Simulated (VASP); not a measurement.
# Li (P1) in VASP: further runs, part 2 of 2

VASP 6.6.1. The steps go on from the part before.

**4. Single point, PBE**

Input file INCAR:

```
SYSTEM = Li
PREC = Accurate ; ENCUT = 520
EDIFF = 1E-7 ; ISMEAR = -1
SIGMA = 0.16 ; LREAL = Auto
LASPH = .TRUE. ; NELM = 100
ALGO = Normal ; ISIF = 2
LWAVE = .FALSE. ; LCHARG = .FALSE.
GGA = PE ; NBANDS = 38
```

Input file KPOINTS:

```
Automatic mesh
0
G
  2 2 2
  0 0 0
```

Input file POSCAR:

```
Li
1.0
    7.2053150000      0.0000000000      0.0000000000
    0.0000000000      7.2053150000      0.0000000000
    0.0000000000      0.0000000000      7.2053150000
Li
16
Direct
    0.1876253849      0.0785253663      0.1102241887
    0.5723830256      0.0963039090      0.0212204463
    0.0811900659      0.3517819832     -0.4692091879
   -0.0841600957      0.1260319639      0.2395176339
    0.4589806275      0.5018795153      0.3323935178
    0.6889219972      0.6771112713     -0.0513371032
    0.3746678667      0.0882542956      0.6400691712
    0.5301641913      0.5356323769      0.6690477793
   -0.1875282344      0.5613217465      0.2985435057
    0.3810520428      0.8761032654      0.3653275395
    0.2663172949      0.3962075218      0.9796240692
    0.8250437351      0.8966575368      0.3488535893
    1.0822011251      0.6629689333      0.0778314342
    0.8353972033      0.3229282828      0.9941272519
    0.2513699956      0.7542071374      0.8269034733
    0.9124097975      0.9507981261      0.8238224144
```

Potentials or basis: VASP PAW PBE potentials, release 64 (Li_sv).

The run is started by

```console
$ cat potpaw_PBE.64/Li_sv/POTCAR > POTCAR
$ mpirun -np 1 vasp_std > vasp.out
```

OUTCAR:

```text
SYSTEM = Li
   PREC = Accurate
   ENCUT = 520
   EDIFF = 1E-7
   ISMEAR = -1
   LREAL = Auto
   LASPH = .TRUE.
   NELM = 100
   ISIF = 2
   GGA = PE

 ion  position               nearest neighbor table
   1  0.188  0.079  0.110-   4 2.20  11 2.54
   2  0.572  0.096  0.021-  14 2.51
   3  0.081  0.352  0.531-
   4  0.916  0.126  0.240-  12 1.94   1 2.20  14 2.34
   5  0.459  0.502  0.332-   8 2.49   9 2.59
   6  0.689  0.677  0.949-   8 2.53
   7  0.375  0.088  0.640-  10 2.50
   8  0.530  0.536  0.669-   5 2.49   6 2.53
[... 529 lines left out ...]
  Total       -0.1122188      3.2112591      0.5194642      0.3169092     -2.2796279     -1.1842139
  in kB       -0.4806371     13.7539365      2.2248837      1.3573333     -9.7637269     -5.0720300
  external PRESSURE =       5.1660610 kB  Pullay stress =       0.0000000 kB

 VOLUME and BASIS-vectors are now :
 -----------------------------------------------------------------------------
  energy-cutoff  :      520.00
  volume of cell :      374.08
      direct lattice vectors                 reciprocal lattice vectors
     7.205315000  0.000000000  0.000000000     0.138786438  0.000000000  0.000000000
     0.000000000  7.205315000  0.000000000     0.000000000  0.138786438  0.000000000
     0.000000000  0.000000000  7.205315000     0.000000000  0.000000000  0.138786438

 POSITION                                       TOTAL-FORCE (eV/Angst)
 -----------------------------------------------------------------------------------
      1.35190      0.56580      0.79420         0.489285     -0.357836     -0.319463
      4.12420      0.69390      0.15290        -0.331289     -0.319670      0.130737
      0.58500      2.53470      3.82452         0.048656      0.140529      0.167766
      6.59892      0.90810      1.72580        -0.001308      1.208721      0.150946
      3.30710      3.61620      2.39500        -0.420058     -0.468898     -0.728328
      4.96390      4.87880      6.83542        -0.293901      0.344186      0.503956
[... 8 lines left out ...]
      1.81120      5.43430      5.95810         0.478405      0.317192     -0.708842
      6.57420      6.85080      5.93590         0.085254      0.281044     -0.235709
 -----------------------------------------------------------------------------------
    total drift:                                0.005482     -0.002803     -0.014943

  FREE ENERGIE OF THE ION-ELECTRON SYSTEM (eV)
  ---------------------------------------------------
  free  energy   TOTEN  =       -25.8578656931 eV

  energy  without entropy=      -25.1930905036  energy(sigma->0) =      -25.52547810
```

Run time: 5.4 min. Hardware: 1 thread of Intel Xeon 8481C, shared host; peak memory 0.37 GiB.

Results:

```
Free energy            : -25.8579 eV
Largest force          : 1.414 eV/Å
Band gap on the k mesh : zero (bands 24 and 25 overlap by 0.71 eV)
```

Forces in eV/Å, atoms in the order of the input:
```
Li   0.489 -0.358 -0.319
Li  -0.331 -0.320  0.131
Li   0.049  0.141  0.168
Li  -0.001  1.209  0.151
Li  -0.420 -0.469 -0.728
Li  -0.294  0.344  0.504
Li   0.157  0.420  0.375
Li   0.165 -0.237  0.094
Li   0.103 -0.546  0.262
Li  -0.017 -0.391 -0.347
Li   0.325 -0.293 -0.297
Li  -0.627 -0.969  0.816
Li  -0.414  0.269  0.900
Li   0.254  0.601 -0.764
Li   0.478  0.317 -0.709
Li   0.085  0.281 -0.236
```

Caveat: the k points lie up to 0.44 Å⁻¹ apart, too coarse for converged energies and pressures of a metal; the cutoff is under 1.25 times the usual one of these potentials, so pressure, stress and relaxed cells hold a basis-set (Pulay) error; forces of over 1 eV/Å act on the atoms, so gaps and moduli don't describe the material at rest.

**5. Single point, PBE**

Input file INCAR:

```
SYSTEM = Li
ALGO = Normal
EDIFF = 1E-6
ENCUT = 520
GGA = PE
ISIF = 2
ISMEAR = -1
LASPH = .True.
LCHARG = .True.
LELF = .True.
LREAL = Auto
LVHAR = .True.
LWAVE = .False.
NBANDS = 38
NELM = 60
PREC = Accurate
SIGMA = 0.16
```

Input file KPOINTS:

```
k-points
0
Gamma
  2 2 2
  0 0 0
```

Input file POSCAR:

```
Li
1.0
    7.2053150000      0.0000000000      0.0000000000
    0.0000000000      7.2053150000      0.0000000000
    0.0000000000      0.0000000000      7.2053150000
Li
16
Direct
    0.5331480997      0.0429266451      0.0343496433
    0.6932660127     -0.0912520827      0.5087355653
    0.2742281219      0.6448711819     -0.4509171355
   -0.0263000299      0.2667475329      0.1733858964
    0.3178348205      0.3584576108      0.1632267292
    0.5525365650      0.6872149240      0.1111540578
    0.4538177720      0.2376162597      0.6214995458
    0.6797620923      0.4514167667      0.9041520045
   -0.3239275452      0.3692829529      0.3365848683
    0.0509068653      0.9397923616      0.2913543683
    0.0068838073      0.2922426015      0.6028327700
    0.8118173876      0.6142271365      0.7200101592
    1.0011220883      0.6237617648      0.0466877576
    0.9482583343      0.5874413541      0.3938620310
    0.3219845350      0.8778519745      0.8156895292
    0.8807109752      0.9741697622      0.9343519333
```

The run is started by

```console
$ cat potpaw_PBE.64/Li_sv/POTCAR > POTCAR
$ mpirun -np 1 vasp_std > vasp.out
```

Run time: 5.4 min. Hardware: 1 thread of Intel Xeon 8481C, shared host; peak memory 0.38 GiB.

Results (log left out):

* Free energy: -26.9109 eV
* Largest force: 1.625 eV/Å
* Band gap on the k mesh: zero (bands 24 and 25 overlap by 0.66 eV)

Forces in eV/Å, atoms in the order of the input:
```
Li   0.211  0.602  0.423
Li  -0.099  0.166 -0.141
Li   0.322 -0.311 -0.263
Li  -0.298 -0.011 -0.317
Li   0.018  0.096  0.005
Li   0.046  0.167  0.525
Li  -0.090  0.051  0.126
Li  -0.630 -1.376  0.594
Li  -0.229 -0.085  0.063
Li   0.439 -0.044  0.319
Li   0.054 -0.446  0.272
Li   0.355  0.937 -0.736
Li   0.387  0.090 -0.256
Li  -0.077  0.207 -0.190
Li  -0.439 -0.056  0.025
Li   0.031  0.012 -0.449
```

Levels at points of the mesh, in eV from the Fermi level:
```
           k point  band 19  band 20  band 21  band 22  band 23  band 24  band 25  band 26  band 27  band 28
(0.00, 0.00, 0.00)    -1.08    -1.04    -0.99    -0.85    -0.77     0.39     0.50     0.70     1.02     1.05
(0.50, 0.00, 0.00)    -0.82    -0.77    -0.57    -0.51    -0.42    -0.26    -0.11    -0.04     1.04     1.21
(0.00, 0.50, 0.00)    -0.79    -0.67    -0.56    -0.49    -0.43    -0.36    -0.28    -0.06     1.03     1.29
(0.00, 0.00, 0.50)    -0.73    -0.65    -0.60    -0.53    -0.44    -0.34    -0.26    -0.06     1.07     1.33
(0.50, 0.50, 0.00)    -2.02    -1.87    -0.50    -0.31    -0.10     0.05     0.24     0.42     0.54     0.90
(0.00, 0.50, 0.50)    -2.04    -1.93    -0.35    -0.28    -0.16     0.06     0.22     0.41     0.60     0.87
(0.50, 0.00, 0.50)    -1.96    -1.90    -0.37    -0.22    -0.18     0.18     0.21     0.29     0.33     0.63
(0.50, 0.50, 0.50)    -1.64    -1.52    -1.50    -1.40    -1.29    -1.19     1.43     1.53     1.92     2.00
```

Caveat: the k points lie up to 0.44 Å⁻¹ apart, too coarse for converged energies and pressures of a metal; the cutoff is under 1.25 times the usual one of these potentials, so pressure, stress and relaxed cells hold a basis-set (Pulay) error; the atoms stand as in a frame of molecular dynamics; forces of over 1 eV/Å act on the atoms, so gaps and moduli don't describe the material at rest.

**6. Overview**

```csv
cell,gap on the mesh (eV),largest force (eV/Å)
"as given, atomic positions A",none,0.95
"as given, atomic positions B",none,1.55
"as given, atomic positions C",none,1.41
"as given, atomic positions D",none,1.63
```

Alike in all rows: task single point; level PBE; potentials or basis VASP PAW PBE potentials, release 64 (Li_sv); no spin polarisation; k mesh 2 × 2 × 2; cutoff (eV) 520; smearing fermi-dirac 0.16 eV.

Caveats: all runs use coarse meshes; the cutoff is under 1.25 times the usual one of these potentials, so pressure, stress and relaxed cells hold a basis-set (Pulay) error; forces of over 1 eV/Å act on the atoms, so gaps and moduli don't describe the material at rest (at least some runs); the atoms stand as in a frame of molecular dynamics (at least some runs).

Absolute energies hang on the potentials; compare differences alone.
